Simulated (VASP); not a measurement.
# C18Se in VASP: further runs, part 2 of 2

VASP 6.6.1. The steps go on from the part before.

**4. Single point, PBE**

INCAR

```
SYSTEM = C18Se
PREC     = Accurate       ! precision mode
ENCUT    = 520            ! plane-wave cutoff, eV
EDIFF    = 1E-7           ! SCF threshold, eV
ISMEAR   = -1             ! smearing method
SIGMA    = 0.05           ! smearing width, eV
LREAL    = Auto         
LASPH    = .TRUE.         ! aspherical terms in the spheres
NELM     = 100            ! most SCF steps
ALGO     = Normal         ! electronic algorithm
ISIF     = 2              ! what is computed and relaxed
LWAVE    = .FALSE.        ! write WAVECAR
LCHARG   = .FALSE.        ! write CHGCAR
GGA      = PE             ! functional
NBANDS   = 54             ! bands
```

KPOINTS

```
regular mesh
0
G
  2 2 1
  0 0 0
```

POSCAR

```
C18Se
1.0
    7.3980000000      0.0000000000      0.0000000000
   -3.6990000000      6.4068560000      0.0000000000
    0.0000000000      0.0000000000     13.0000000000
C Se
18 1
Direct
   -0.0038971797     -0.0038043621      0.0697673846
    0.2174867769      0.1068516289      0.0723878462
   -0.0046211860      0.3274326752      0.0771172308
    0.2174161898      0.4401105628      0.0733503077
   -0.0046534007      0.6642730850      0.0760250000
    0.2174893214      0.7737069477      0.0729346923
    0.3276527037     -0.0058705861      0.0727753846
    0.5492231210      0.1024435386      0.0770342308
    0.3276393649      0.3298421254      0.0727593846
    0.5492139589      0.4431502753      0.0762727692
    0.3286222301      0.6624047739      0.0730181538
    0.5494683522      0.7729429224      0.0698563077
    0.6605960112     -0.0048685346      0.0715868462
    0.8851377486      0.1079632506      0.0718776154
    0.6584479734      0.3274985422      0.0928925385
    0.8858861711      0.4412343589      0.0885570000
    0.6605991992      0.6617169170      0.0705049231
    0.8851723521      0.7735466507      0.0707048462
    0.7116493213      0.3581037251      0.2532701538
```

The run is started by

```sh
> cat potpaw_PBE.64/C/POTCAR potpaw_PBE.64/Se/POTCAR > POTCAR
> mpirun -np 1 vasp_std > vasp.out
```

Wall time 6.6 min (1 thread of Intel Xeon Platinum 8375C at 2.90GHz (Ice Lake), shared host); peak memory 0.63 GiB.

The run converged. Its results:

- Free energy: -166.8009 eV
- Largest force: 0.332 eV/Å
- Band gap on the k mesh: 0.21 eV

Forces in eV/Å, atoms in the order of the input:
```
C   -0.035 -0.001 -0.006
C   -0.016  0.021  0.000
C   -0.033 -0.009  0.029
C   -0.008 -0.020  0.005
C   -0.008  0.002  0.056
C   -0.017 -0.037  0.020
C    0.004  0.011 -0.023
C   -0.006 -0.028 -0.047
C   -0.023 -0.022 -0.018
C   -0.012  0.001 -0.034
C   -0.040  0.023  0.006
C    0.008 -0.051 -0.032
C   -0.051  0.036 -0.036
C    0.024 -0.013 -0.015
C   -0.037 -0.017  0.008
C   -0.016 -0.012  0.142
C   -0.029  0.006 -0.013
C   -0.015  0.003  0.013
Se   0.309  0.109 -0.055
```

Levels at points of the mesh, in eV from the valence-band top:
```
           k point  band 35  band 36  band 37  band 38  band 39  band 40  band 41  band 42  band 43  band 44
(0.00, 0.00, 0.00)    -3.07    -1.33    -0.96    -0.73     0.00     0.21     0.49     1.74     3.56     4.27
(0.50, 0.00, 0.00)    -2.68    -2.60    -2.41    -0.64    -0.47     0.29     2.09     2.42     2.59     2.69
(0.00, 0.50, 0.00)    -2.72    -2.59    -2.36    -0.68    -0.61     0.56     1.92     2.50     2.55     2.57
(0.50, 0.50, 0.00)    -2.71    -2.59    -2.36    -0.67    -0.63     0.55     1.92     2.51     2.54     2.57
```

Caveat: the k points lie up to 0.49 Å⁻¹ apart; there is no dipole correction, which matters where the two faces differ.

**5. Single point, PBE**

INCAR

```
SYSTEM = C18Se
PREC     = Accurate       ! precision mode
ENCUT    = 520            ! plane-wave cutoff, eV
EDIFF    = 1E-6           ! SCF threshold, eV
ISMEAR   = -1             ! smearing method
SIGMA    = 0.05           ! smearing width, eV
LREAL    = Auto         
LASPH    = .True.         ! aspherical terms in the spheres
NELM     = 100            ! most SCF steps
ALGO     = Normal         ! electronic algorithm
ISIF     = 2              ! what is computed and relaxed
LWAVE    = .False.        ! write WAVECAR
LCHARG   = .False.        ! write CHGCAR
GGA      = PE             ! functional
NBANDS   = 54             ! bands
```

KPOINTS

```
regular mesh
0
Gamma
  2 2 1
  0 0 0
```

POSCAR

```
C18Se
1.0
    7.3980000000      0.0000000000      0.0000000000
   -3.6990000000      6.4068560000      0.0000000000
    0.0000000000      0.0000000000     13.0000000000
C Se
18 1
Direct
   -0.0048492690     -0.0039094058      0.0698282308
    0.2168552856      0.1069065701      0.0722810000
   -0.0052181595      0.3279716291      0.0761313077
    0.2168084699      0.4402973939      0.0731417692
   -0.0052575893      0.6638870922      0.0751310000
    0.2168744081      0.7736320279      0.0726272308
    0.3270446873     -0.0056700197      0.0728686923
    0.5485517298      0.1026857791      0.0775016923
    0.3270344962      0.3297678300      0.0730751538
    0.5485698794      0.4429759308      0.0771758462
    0.3279250095      0.6624188213      0.0730060000
    0.5490236788      0.7730827726      0.0702894615
    0.6601588525     -0.0049050580      0.0718117692
    0.8841566054      0.1077392718      0.0717560000
    0.6586674471      0.3278963972      0.0925657692
    0.8855860030      0.4414207218      0.0857979231
    0.6601905726      0.6620891745      0.0710203077
    0.8842133375      0.7735672536      0.0707299231
    0.6971906240      0.3519695152      0.2545111538
```

The run is started by

```sh
> cat potpaw_PBE.64/C/POTCAR potpaw_PBE.64/Se/POTCAR > POTCAR
> mpirun -np 1 vasp_std > vasp.out
```

It took 7.3 min on 1 thread of Intel Xeon Platinum 8375C at 2.90GHz (Ice Lake), shared host; peak memory 0.62 GiB.

The run converged. Its results:

| Property | Result |
| --- | --- |
| Free energy | -166.7693 eV |
| Largest force | 0.224 eV/Å |
| Band gap on the k mesh | 0.17 eV |

Forces in eV/Å, atoms in the order of the input:
```
C   -0.032  0.007 -0.004
C   -0.016  0.026  0.001
C   -0.031 -0.005  0.024
C    0.002 -0.019  0.004
C    0.004  0.002  0.040
C   -0.011 -0.043  0.018
C    0.017  0.011 -0.011
C    0.007 -0.029 -0.034
C   -0.020 -0.018 -0.013
C   -0.007  0.006 -0.034
C   -0.038  0.031  0.008
C    0.013 -0.049 -0.026
C   -0.050  0.037 -0.029
C    0.027 -0.007 -0.013
C   -0.024 -0.010  0.003
C   -0.018 -0.006  0.095
C   -0.021  0.014 -0.016
C   -0.017 -0.008  0.006
Se   0.215  0.060 -0.018
```

Levels at points of the mesh, in eV from the valence-band top:
| k point | band 35 | band 36 | band 37 | band 38 | band 39 | band 40 | band 41 | band 42 | band 43 | band 44 |
| --- | --- | --- | --- | --- | --- | --- | --- | --- | --- | --- |
| (0.00, 0.00, 0.00) | -3.11 | -1.28 | -0.95 | -0.74 | 0.00 | 0.17 | 0.37 | 1.66 | 3.54 | 4.31 |
| (0.50, 0.00, 0.00) | -2.74 | -2.64 | -2.44 | -0.61 | -0.48 | 0.23 | 2.03 | 2.41 | 2.55 | 2.64 |
| (0.00, 0.50, 0.00) | -2.77 | -2.63 | -2.40 | -0.64 | -0.57 | 0.42 | 1.90 | 2.47 | 2.53 | 2.54 |
| (0.50, 0.50, 0.00) | -2.76 | -2.63 | -2.41 | -0.62 | -0.59 | 0.41 | 1.91 | 2.48 | 2.52 | 2.54 |

Caveat: the k points lie up to 0.49 Å⁻¹ apart; there is no dipole correction, which matters where the two faces differ.

**6. Summary**

| cell | gap on the mesh (eV) | largest force (eV/Å) |
| --- | --- | --- |
| as given, atomic positions A | 0.26 | 0.33 |
| as given, atomic positions B | 0.24 | 0.37 |
| as given, atomic positions C | 0.21 | 0.33 |
| as given, atomic positions D | 0.17 | 0.22 |

Alike in all rows: task single point; level PBE; potentials or basis VASP PAW PBE potentials, release 64 (C, Se); no spin polarisation; k mesh 2 × 2 × 1; cutoff (eV) 520; smearing fermi-dirac 0.05 eV.

Caveats: all runs use coarse meshes; there is no dipole correction, which matters where the two faces differ.

Total energies depend on the potentials used, so only differences within one code and one set of settings carry meaning.
